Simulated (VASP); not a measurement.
A run of VASP 6.6.1 is set up as follows.

Contents of INCAR:

```
PREC = Accurate ; ENCUT = 500
EDIFF = 1E-6 ; ISMEAR = 0
SIGMA = 0.01 ; LREAL = False
LASPH = True ; NELM = 120
ALGO = Normal ; ISIF = 2
LWAVE = False ; LCHARG = False
GGA = CA ; NBANDS = 26
GGA_COMPAT = False
```

The input KPOINTS:

```
Automatic mesh
0
Gamma
  10 6 10
```

Contents of POSCAR:

```
GaAs
1.0
    4.1116198031      0.0000000000      0.0000000000
    0.0000000000      5.8147084888      0.0000000000
    0.0000000000      0.0000000000      3.8936457334
Ga As
2 2
Direct
    0.0000000000     -0.0031299046      0.0000000000
    0.5000000000      0.4968700954      0.5000000000
    0.0000000000      0.2531299046      0.5000000000
    0.5000000000      0.7531299046      0.0000000000
```

Potentials or basis: VASP PAW LDA potentials, release 64 (Ga_d, As).

The run is started by

```console
$ cat potpaw_LDA.64/Ga_d/POTCAR potpaw_LDA.64/As/POTCAR > POTCAR
$ mpirun -np 1 vasp_std > vasp.out
```

(1) What does it give for the band gap on the k mesh?

(2) Estimate the pressure.

Answers

(1) 0.04 eV.

(2) -3.3 GPa.

Caveat: the stress differs along the axes, from -6 to 0 GPa; semilocal functionals underestimate gaps, and a narrow one can read as zero.

The LDA single point behind this (4 atoms in its input) needed 2.7 min on one MPI rank of virtual AMD Turin. The host was shared with other jobs, which can slow a run.
